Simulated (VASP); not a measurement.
**GaSb: single point with PBE+D3(BJ)**

The system is GaSb, a slab with vacuum.

```
CELL_PARAMETERS angstrom
4.34917 0.00000 0.00000
-2.17458 3.76649 0.00000
0.00000 0.00000 18.91029
ATOMIC_POSITIONS crystal
Ga 0.33333 0.66667 0.29059
Ga 0.83333 0.00000 0.46106
Sb 0.66667 0.33333 0.23797
Sb 0.50000 0.33333 0.39982
```

This cell differs from its parent crystal: layers slid over each other, then relaxed in part.

```yaml
Program: VASP 6.6.1
Task: single point
Functional: PBE
Dispersion: D3(BJ)
Potentials_or_basis: VASP PAW PBE potentials, release 64 (Ga_d, Sb)
Cutoff: 400 eV
k_mesh: 6 × 6 × 1
Occupations: gaussian, width 0.05 eV
Spin: no spin polarisation
Dipole_correction: yes
Further_INCAR_settings: ALGO = Normal; EDIFF = 1e-06; NBANDS = 26; NELMDL = -8
```

```
Largest force              : 0.548 eV/Å
Band gap on the k mesh     : 0.08 eV (least direct gap 0.27 eV)
Dispersion energy per atom : -0.236 eV
```

Forces on the atoms (eV/Å):
```
Ga  -0.223  0.035  0.011
Ga   0.286 -0.079  0.013
Sb   0.453 -0.143 -0.026
Sb  -0.515  0.187  0.001
```

Levels at points of the mesh, in eV from the valence-band top:
| k point | band 14 | band 15 | band 16 | band 17 | band 18 | band 19 | band 20 | band 21 | band 22 | band 23 |
| --- | --- | --- | --- | --- | --- | --- | --- | --- | --- | --- |
| (0.00, 0.00, 0.00) | -2.31 | -1.28 | -0.62 | -0.54 | -0.03 | 0.59 | 1.16 | 1.92 | 2.82 | 3.29 |
| (0.50, 0.00, 0.00) | -5.48 | -3.00 | -2.39 | -1.30 | -0.75 | 0.08 | 0.45 | 2.16 | 3.42 | 4.22 |
| (0.00, 0.50, 0.00) | -5.48 | -3.04 | -2.11 | -1.70 | -1.01 | 0.64 | 0.87 | 2.16 | 2.71 | 4.51 |
| (0.50, 0.50, 0.00) | -5.69 | -2.68 | -2.26 | -1.92 | -1.02 | 0.70 | 1.25 | 2.04 | 2.55 | 4.48 |

It took 2.8 min on 1 thread of Intel Xeon 8481C, with other jobs on the host, peak memory 0.35 GiB.

Caveat: the cell differs from its parent crystal (layers slid over each other, then relaxed in part); semilocal functionals underestimate gaps, and a narrow one can read as zero; spin-orbit coupling is left out, which moves the levels of the heavy elements.
